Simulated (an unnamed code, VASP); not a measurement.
**NaY: VASP beside the unnamed code**

```
Na Y
1.0
     5.99799    0.00000    0.00000
     0.00000    3.34750    0.00000
     0.00000    0.00000    6.68354
Na Y
2 2
Cartesian
  4.4985 0.0000 4.2886
  1.4995 0.0000 2.3950
  4.4985 1.6738 0.8648
  1.4995 1.6738 5.8187
```

Alike in both runs: functional PBE; k mesh 4 × 6 × 4; occupations gaussian, width 0.1 eV; no spin polarisation.

The unnamed code relaxed the structure, and its values are those at the end. VASP's run is a single point on that final structure, the one shown.

```csv
,VASP,unnamed code
version,VASP 6.6.1,unnamed code
potentials or method,"VASP PAW PBE potentials, release 64 (Na_pv, Y_sv)","scalar-relativistic, plane waves, PAW"
plane-wave cutoff (eV),520,420
valence electrons in the cell,36,40
```

|  | VASP | unnamed code | unnamed code less VASP |
| --- | --- | --- | --- |
| gap on the k mesh at the Fermi level (eV) | none | none | - |
| pressure (GPa) | 0.0 | 0.0 | +0.01 |
| rms of the force components (eV/Å) | 0.003 | 0.002 | -0.0012 |

A gap of «none» marks a metal or a gap that the smearing closes. With one functional, cell and mesh, what is left measures potentials, basis and numerics. VASP's potentials hold 36 valence electrons a cell and the unnamed code's 40, so a difference there can come from the potentials and not from the codes.

How long it took:

|  | VASP | unnamed code |
| --- | --- | --- |
| wall time | not given | 111 s |
| run on | 1 core | 1 thread |
| processor | Intel Xeon 8259CL | Intel Xeon Platinum 8259CL (Skylake/Cascade Lake) |
| launch command | `mpirun -np 1 vasp_std > vasp.out` | `dft run input.yaml --threads 1 --pin off --max-ram 2560MiB --backend cpu --events-out ev --progress --plain --runs-dir out` |

Each time is that of a single run on a host shared with other jobs, which can slow it. The unnamed code's time covers its whole relaxation, of 13 steps. The unnamed code was a development build. These times show the scale of the cost.
